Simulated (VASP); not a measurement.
Input of a VASP 6.6.1 run:

The input INCAR:

```
SYSTEM = Rb2O3
ALGO = Normal
EDIFF = 1E-6
EDIFFG = -0.05
ENCUT = 600
GGA = CA
IBRION = 2
ISIF = 3
ISMEAR = 0
LASPH = .True.
LCHARG = .False.
LREAL = Auto
LWAVE = .False.
NELM = 100
NSW = 100
PREC = Accurate
SIGMA = 0.1
```

The input KPOINTS:

```
k-points
0
Gamma
  4 4 4
  0 0 0
```

Contents of POSCAR:

```
Rb2O3
1.0
   -4.6442000000      4.6442000000      4.6442000000
    4.6442000000     -4.6442000000      4.6442000000
    4.6442000000      4.6442000000     -4.6442000000
Rb O
8 12
Direct
    0.8924600000      0.8924600000      0.8924600000
    0.1075400000      0.5000000000      0.0000000000
    0.5000000000      0.0000000000      0.6075400000
    0.0000000000      0.1075400000      0.5000000000
    0.6075400000      0.5000000000      0.0000000000
    0.3924600000      0.3924600000      0.3924600000
    0.0000000000      0.6075400000      0.5000000000
    0.5000000000      0.0000000000      0.1075400000
    0.2500000000      0.1959000000      0.9459000000
    0.8041000000      0.2500000000      0.0541000000
    0.7500000000      0.3041000000      0.5541000000
    0.6959000000      0.7500000000      0.4459000000
    0.9459000000      0.2500000000      0.1959000000
    0.0541000000      0.8041000000      0.2500000000
    0.5541000000      0.7500000000      0.3041000000
    0.4459000000      0.6959000000      0.7500000000
    0.7500000000      0.4459000000      0.6959000000
    0.1959000000      0.9459000000      0.2500000000
    0.2500000000      0.0541000000      0.8041000000
    0.3041000000      0.5541000000      0.7500000000
```

Potentials or basis: VASP PAW LDA potentials, release 64 (Rb_sv, O).

The run is started by

```sh
$ cat potpaw_LDA.64/Rb_sv/POTCAR potpaw_LDA.64/O/POTCAR > POTCAR
$ mpirun -np 1 vasp_std > vasp.out
```

What does it give for the space group after relaxing (to 0.1 Å)?

I-43d (No. 220).

Predict the band gap on the k mesh.

zero (bands 72 and 73 overlap by 0.08 eV).

Predict the relaxed volume.

17.56 Å³/atom.

Final structure:
```yaml
crystal:
  lattice:
    - [-4.44447, 4.44447, 4.44447]
    - [4.44447, -4.44447, 4.44447]
    - [4.44447, 4.44447, -4.44447]
  atoms:
    - { symbol: Rb, position: [0.89375, 0.89375, 0.89375] }
    - { symbol: Rb, position: [0.10625, 0.50000, 0.00000] }
    - { symbol: Rb, position: [0.50000, 0.00000, 0.60625] }
    - { symbol: Rb, position: [0.00000, 0.10625, 0.50000] }
    - { symbol: Rb, position: [0.60625, 0.50000, 0.00000] }
    - { symbol: Rb, position: [0.39375, 0.39375, 0.39375] }
    - { symbol: Rb, position: [0.00000, 0.60625, 0.50000] }
    - { symbol: Rb, position: [0.50000, 0.00000, 0.10625] }
    - { symbol: O, position: [0.25000, 0.20247, 0.95247] }
    - { symbol: O, position: [0.79753, 0.25000, 0.04753] }
    - { symbol: O, position: [0.75000, 0.29753, 0.54753] }
    - { symbol: O, position: [0.70247, 0.75000, 0.45247] }
    - { symbol: O, position: [0.95247, 0.25000, 0.20247] }
    - { symbol: O, position: [0.04753, 0.79753, 0.25000] }
    - { symbol: O, position: [0.54753, 0.75000, 0.29753] }
    - { symbol: O, position: [0.45247, 0.70247, 0.75000] }
    - { symbol: O, position: [0.75000, 0.45247, 0.70247] }
    - { symbol: O, position: [0.20247, 0.95247, 0.25000] }
    - { symbol: O, position: [0.25000, 0.04753, 0.79753] }
    - { symbol: O, position: [0.29753, 0.54753, 0.75000] }
```

 LDA usually gives volumes a few per cent too small.

Time and hardware: the LDA cell relaxation behind this (20 atoms in its input) took 1.8 h of wall time on one MPI rank of Intel Xeon 8259CL. The host was shared with other jobs, which can slow a run.
